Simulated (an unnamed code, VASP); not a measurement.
**SrW in VASP and in the unnamed code**

INCAR

```
  ALGO = Normal
  EDIFF = 1E-7
  EDIFFG = -0.04
  ENCUT = 600
  GGA = PE
  IBRION = 2
  ISIF = 3
  ISMEAR = 0
  LASPH = True
  LCHARG = False
  LREAL = False
  LWAVE = False
  NELM = 100
  NSW = 90
  PREC = Accurate
  SIGMA = 0.1
```

File KPOINTS:

```
k-points
0
Gamma
  6 6 6
```

Contents of POSCAR:

```
SrW
1.0
    1.9515837700      1.1267474200      5.5263892300
   -1.9515837700      1.1267474200      5.5263892300
    0.0000000000     -2.2534948300      5.5263892300
Sr W
1 1
Direct
    0.5000000000      0.5000000000      0.5000000000
    0.0000000000      0.0000000000      0.0000000000
```

Input for the unnamed code:

```yaml
crystal:
  lattice:
    - [1.95158377, 1.12674742, 5.52638923]
    - [-1.95158377, 1.12674742, 5.52638923]
    - [0.0, -2.25349483, 5.52638923]
  atoms:
    - { symbol: Sr, position: [0.5, 0.5, 0.5] }
    - { symbol: W, position: [0.0, 0.0, 0.0] }
basis:
  ecutwfc: 420
kpoints:
  mp_grid: { grid: [6, 6, 6] }
hamiltonian:
  xc: pbe
scf:
  occupations: { method: gaussian, width: 0.1 }
  lower_state_search: "off"
output:
  forces: true
  stress: true
  eigenvalues: true
relax:
  adjacent_minimum: "off"
  f_tol: 0.04
  max_steps: 70
  cell: { stress_tol: 0.4 }
```

Alike in both runs: task relaxation of cell and atoms; functional PBE; k mesh 6 × 6 × 6; occupations gaussian, width 0.1 eV; no spin polarisation.

|  | VASP | unnamed code |
| --- | --- | --- |
| version | VASP 6.6.1 | unnamed code |
| potentials or method | VASP PAW PBE potentials, release 64 (Sr_sv, W_sv), cutoff 600 eV | scalar-relativistic, plane waves, PAW |
| valence electrons in the cell | 24 | 24 |

The unnamed code gave:

- gap on the k mesh at the Fermi level, each at its own relaxed structure (eV): none
- relaxed volume (Å³/atom): 22.92
- relaxed cell length with the largest relative difference (Å): 5.909

Problem. Which values does VASP return?

Solution. gap on the k mesh at the Fermi level, each at its own relaxed structure (eV): none; relaxed volume (Å³/atom): 23.04; relaxed cell length with the largest relative difference (Å): 5.908.

A gap of «none» marks a metal or a gap that the smearing closes.

Neither program's run includes spin-orbit coupling. Noted on VASP's run: the volume moved by over 15 %.

Run times:

|  | VASP | unnamed code |
| --- | --- | --- |
| wall time | not given | 21 s |
| run on | 1 core | 1 thread |
| processor | Intel Xeon Platinum 8259CL (Skylake/Cascade Lake) | Arm Neoverse V1 |
| launch command | `mpirun -np 1 vasp_std > vasp.out` | `dft run input.yaml --threads 1 --pin off --max-ram 2048MiB --backend cpu --events-out ev --progress --plain --runs-dir out` |

Each time is that of a single run on a host shared with other jobs, which can slow it. The unnamed code's time covers its whole relaxation, of 9 steps. The unnamed code was a development build.
